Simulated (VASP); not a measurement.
## K2BrF: single point with PBE

K2BrF:

```
CELL_PARAMETERS angstrom
2.08908 1.20613 6.96829
-2.08908 1.20613 6.96829
0.00000 -2.41226 6.96829
ATOMIC_POSITIONS crystal
F 0.00000 0.00000 0.00000
Br 0.50000 0.50000 0.50000
K 0.26714 0.26714 0.26714
K 0.73286 0.73286 0.73286
```

```
Program                : VASP 6.6.1
Task                   : single point
Functional             : PBE
Potentials or basis    : VASP PAW PBE potentials, release 64 (F, Br, K_sv)
Cutoff                 : 600 eV
k mesh                 : 4 × 4 × 4
Occupations            : gaussian, width 0.01 eV
Spin                   : no spin polarisation
Dipole correction      : no
Further INCAR settings : ALGO = Normal; EDIFF = 1e-06; NBANDS = 24
```

```yaml
Pressure: 1.1 GPa
Largest_force: 0.072 eV/Å
Band_gap_on_the_k_mesh: 4.13 eV
```

Forces in eV/Å, atoms in the order of the input:
```
F    0.000  0.000  0.000
Br   0.000  0.000  0.000
K    0.000  0.000 -0.072
K    0.000  0.000  0.072
```

Stress tensor (GPa, compression positive):
```
1.10 0.00 0.00
0.00 1.10 0.00
0.00 0.00 1.19
```

Levels at points of the mesh, in eV from the valence-band top:
```tsv
k point	band 12	band 13	band 14	band 15	band 16	band 17	band 18	band 19	band 20	band 21
(0.00, 0.00, 0.00)	-1.94	-1.94	-0.90	0.00	0.00	4.13	6.89	7.32	7.96	7.96
(0.50, 0.00, 0.00)	-1.90	-1.81	-1.38	-0.87	-0.32	6.27	6.85	6.93	8.04	8.80
(0.50, 0.50, 0.00)	-1.91	-1.83	-1.28	-0.83	-0.32	5.88	7.05	7.27	7.70	9.32
(0.50, 0.50, 0.50)	-1.93	-1.93	-1.23	-0.02	-0.02	5.55	5.78	6.53	8.58	8.58
```

Run time: 2.4 min on 1 thread of Intel Xeon 8481C, with other jobs on the host, peak memory 0.48 GiB.

Caveat: the k points lie up to 0.44 Å⁻¹ apart. A k mesh can miss the band edges.
